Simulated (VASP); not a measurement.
Input of a VASP 6.6.1 run:

INCAR

```
SYSTEM = I
PREC = Accurate ; ENCUT = 500
EDIFF = 1E-6 ; ISMEAR = -1
SIGMA = 0.1 ; LREAL = .FALSE.
LASPH = .TRUE. ; NELM = 120
ALGO = Normal ; ISIF = 2
LWAVE = .FALSE. ; LCHARG = .FALSE.
GGA = PS ; NBANDS = 10
GGA_COMPAT = .FALSE.
```

File KPOINTS:

```
regular mesh
0
G
  17 17 17
  0 0 0
```

The input POSCAR:

```
I
1.0
   -1.6038398934      1.6038398934      1.6038398934
    1.6038398934     -1.6038398934      1.6038398934
    1.6038398934      1.6038398934     -1.6038398934
I
1
Direct
    0.0000000000      0.0000000000      0.0000000000
```

Potentials or basis: VASP PAW PBE potentials, release 64 (I).

Launch:

```bash
$ cat potpaw_PBE.64/I/POTCAR > POTCAR
$ mpirun -np 1 vasp_std > vasp.out
```

Task: Estimate the pressure.

Result: 120.4 GPa.

Task: Estimate the band gap on the k mesh.

Result: Zero (an odd number of electrons rules out a gap without spin polarisation).

Caveat: the cell stands under pressure; the PAW data sets were made with another functional, which shifts forces and pressure a little; spin-orbit coupling is left out, which moves the levels of the heavy elements; an odd number of electrons without spin polarisation forces a metal; a magnetic or distorted state may lie lower.

The PBEsol single point behind this took 13 s of wall time on one MPI rank of Intel Xeon 8481C. The host was shared, so the time is rough.
